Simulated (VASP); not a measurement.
Input of a VASP 6.6.1 run:

File POSCAR:

```
GaP
1.0
    0.0000000000      2.7258120000      2.7258120000
    2.7258120000      0.0000000000      2.7258120000
    2.7258120000      2.7258120000      0.0000000000
Ga P
1 1
Direct
    0.0000000000      0.0000000000      0.0000000000
    0.2500000000      0.2500000000      0.2500000000
```

INCAR.step1

```
ALGO     = Normal         # electronic algorithm
EDIFF    = 1E-5           # SCF threshold, eV
ENCUT    = 550            # plane-wave cutoff, eV
GGA      = PE             # functional
GGA_COMPAT= F            
ISMEAR   = 0              # smearing method
LASPH    = T              # aspherical terms in the spheres
LCHARG   = F              # write CHGCAR
LREAL    = F              # projectors in reciprocal space
LWAVE    = T              # write WAVECAR
NBANDS   = 16             # bands
NELM     = 120            # most SCF steps
PREC     = Accurate       # precision mode
SIGMA    = 0.01           # smearing width, eV
```

The input INCAR.step2:

```
ALGO     = Normal         # electronic algorithm
EDIFF    = 1E-6           # SCF threshold, eV
ENCUT    = 550            # plane-wave cutoff, eV
GGA_COMPAT= F            
ISIF     = 2              # what is computed and relaxed
ISMEAR   = 0              # smearing method
ISTART   = 1            
LASPH    = T              # aspherical terms in the spheres
LCHARG   = T              # write CHGCAR
LELF     = T              # ELF
LMIXTAU  = T            
LREAL    = F              # projectors in reciprocal space
LVHAR    = T            
LWAVE    = F              # write WAVECAR
METAGGA  = R2SCAN         # meta-GGA
NBANDS   = 16             # bands
NELM     = 120            # most SCF steps
PREC     = Accurate       # precision mode
SIGMA    = 0.01           # smearing width, eV
```

File KPOINTS:

```
k-points
0
Gamma
  7 7 7
```

Potentials or basis: VASP PAW PBE potentials, release 64 (Ga_d, P).

Run with:

```console
$ cat potpaw_PBE.64/Ga_d/POTCAR potpaw_PBE.64/P/POTCAR > POTCAR
$ cp INCAR.step1 INCAR
$ mpirun -np 1 vasp_std > vasp.out
$ cp INCAR.step2 INCAR
$ mpirun -np 1 vasp_std > vasp.out
```

Predict the pressure.

-0.1 GPa.

What does it give for the band gap on the k mesh?

1.85 eV (least direct gap 2.34 eV).

Caveat: the PAW data sets were made with another functional, which shifts forces and pressure a little; an odd mesh through Γ misses points on the zone boundary, where band edges can lie.

Time and hardware: the r2SCAN single point behind this (2 atoms in its input) needed 3.1 min of wall time on one MPI rank of Intel Xeon (Emerald Rapids). The host was shared with other jobs.
